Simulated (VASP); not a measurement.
NbTe7, 8 atoms in the cell. The structure is hexagonal, space group P6/mmm (No. 191). The conventional cell has a = 6.468 Å, b = 6.468 Å, c = 6.280 Å, α = 90.00°, β = 90.00°, γ = 120.00°. Nb (site symmetry 6/mmm) has 8 Te at 3.14 to 3.23 Å within 4.1 Å. Te (site symmetry mmm) has 8 Te at 3.14 to 3.23 Å within 4.1 Å. Te (site symmetry mmm) has 6 Te at 3.14 to 3.23 Å and 2 Nb at 3.23 Å within 4.1 Å. Te (site symmetry 6/mmm) has 2 Nb at 3.14 Å and 6 Te at 3.23 Å within 4.1 Å. The cell was generated, and may not be a known phase.

| Property | Result |
| --- | --- |
| Program | VASP 6.6.1 |
| Task | single point |
| Functional | PBE |
| Potentials or basis | VASP PAW PBE potentials, release 64 (Nb_sv, Te) |
| Cutoff | 500 eV |
| k mesh | 4 × 4 × 2 |
| Occupations | gaussian, width 0.2 eV |
| Spin | no spin polarisation |
| Dipole correction | no |
| Further INCAR settings | ALGO = Normal; EDIFF = 1e-06; NBANDS = 38 |

Potentials or basis: VASP PAW PBE potentials, release 64 (Nb_sv, Te).

Run with:

```bash
$ cat potpaw_PBE.64/Nb_sv/POTCAR potpaw_PBE.64/Te/POTCAR > POTCAR
$ mpirun -np 1 vasp_std > vasp.out
```

Hardware: 1 thread of Intel Xeon 8481C, with other jobs on the host.

Problem. Estimate the wall time of this run.

Solution. It took 4.2 min on 1 thread of Intel Xeon 8481C (shared host), peak memory 0.34 GiB. Counts: scf iterations 26, k points 8.
